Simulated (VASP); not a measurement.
CdF2:

```xyz
3
Lattice="0.0000 2.7407 2.7407 2.7407 0.0000 2.7407 2.7407 2.7407 0.0000" Properties=species:S:1:pos:R:3 pbc="T T T"
Cd    2.7407    2.7407    2.7407
F     1.3703    1.3703    1.3703
F     4.1110    4.1110    4.1110
```

```yaml
Program: VASP 6.6.1
Task: relaxation of cell and atoms
Functional: revPBE
Potentials_or_basis: VASP PAW PBE potentials, release 64 (Cd, F)
Cutoff: 600 eV
k_mesh: 8 × 8 × 8
Occupations: gaussian, width 0.01 eV
Spin: no spin polarisation
```

At the start: pressure 3.7 GPa; volume 13.72 Å³/atom.

Question: Where does the relaxation end?

Answer: Over 3 steps the energy falls by 6.2 meV/atom and the volume is 14.29 Å³/atom (+4.1 %); space group Fm-3m (No. 225, to 0.1 Å) before and after.

Step by step:
```csv
step,energy change (eV),largest force (eV/Å),pressure (GPa),volume (Å³)
1,0.0000,0.0000,3.67,41.17
2,-0.0185,0.0000,-0.38,43.07
3,-0.0187,0.0000,0.00,42.87
```

Final structure:
```
Cd F
1.0
     0.00000    2.77786    2.77786
     2.77786    0.00000    2.77786
     2.77786    2.77786    0.00000
Cd F
1 2
Cartesian
  2.7779 2.7779 2.7779
  1.3889 1.3889 1.3889
  4.1668 4.1668 4.1668
```

Caveat: the PAW data sets were made with another functional, which shifts forces and pressure a little.

Time and hardware: the revPBE cell relaxation behind this (3 atoms in its input) took 52 s on one MPI rank of Intel Xeon 8481C. Command: `mpirun -np 1 vasp_std > vasp.out`. The host was shared with other jobs.
